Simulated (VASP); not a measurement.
Ir4Ru:

```
Ru Ir
1.0
     2.76603    0.00000    0.00000
    -1.38301    2.39545    0.00000
     0.00000    0.00000   21.78310
Ru Ir
2 8
Direct
  0.33333 0.66667 0.25000
  0.66667 0.33333 0.75000
  0.33333 0.66667 0.65226
  0.33333 0.66667 0.84774
  0.33333 0.66667 0.05033
  0.33333 0.66667 0.44967
  0.66667 0.33333 0.94967
  0.66667 0.33333 0.15226
  0.66667 0.33333 0.34774
  0.66667 0.33333 0.55033
```

- Program: VASP 6.6.1
- Task: relaxation of cell and atoms
- Functional: PBE
- Potentials or basis: VASP PAW PBE potentials, release 64 (Ru_pv, Ir)
- Cutoff: 600 eV
- k mesh: 18 × 18 × 2
- Occupations: gaussian, width 0.1 eV
- Spin: no spin polarisation

At the start: pressure -0.2 GPa; volume 14.43 Å³/atom.

Task: Where does the relaxation end?

Result: Over 7 steps the energy falls by 4.9 meV/atom and the volume is 14.41 Å³/atom (-0.2 %); space group P6_3/mmc (No. 194, to 0.1 Å) before and after.

Step by step:
```
step  energy change (eV)  largest force (eV/Å)  pressure (GPa)  volume (Å³)
   1              0.0000                0.0838           -0.18       144.33
   2             -0.0317                0.0651            0.38       143.94
   3             -0.0485                0.0431            0.05       144.09
   4             -0.0487                0.0144           -0.13       144.17
   5             -0.0487                0.0107           -0.19       144.19
   6             -0.0488                0.0102            0.08       144.08
   7             -0.0488                0.0085            0.00       144.11
```

Final structure:
```
CELL_PARAMETERS angstrom
2.74558 0.00000 0.00000
-1.37279 2.37774 0.00000
0.00000 0.00000 22.07530
ATOMIC_POSITIONS crystal
Ru 0.33333 0.66667 0.25000
Ru 0.66667 0.33333 0.75000
Ir 0.33333 0.66667 0.65241
Ir 0.33333 0.66667 0.84759
Ir 0.33333 0.66667 0.05049
Ir 0.33333 0.66667 0.44951
Ir 0.66667 0.33333 0.94951
Ir 0.66667 0.33333 0.15241
Ir 0.66667 0.33333 0.34759
Ir 0.66667 0.33333 0.55049
```

Caveat: the highest band is partly filled, so the run has too few bands.

Time and hardware: the PBE cell relaxation behind this (10 atoms in its input) took 63 min on 4 MPI ranks of AMD EPYC 9755. The command was `mpirun -np 4 vasp_std > vasp.out`. The host was shared with other jobs, which can slow a run.
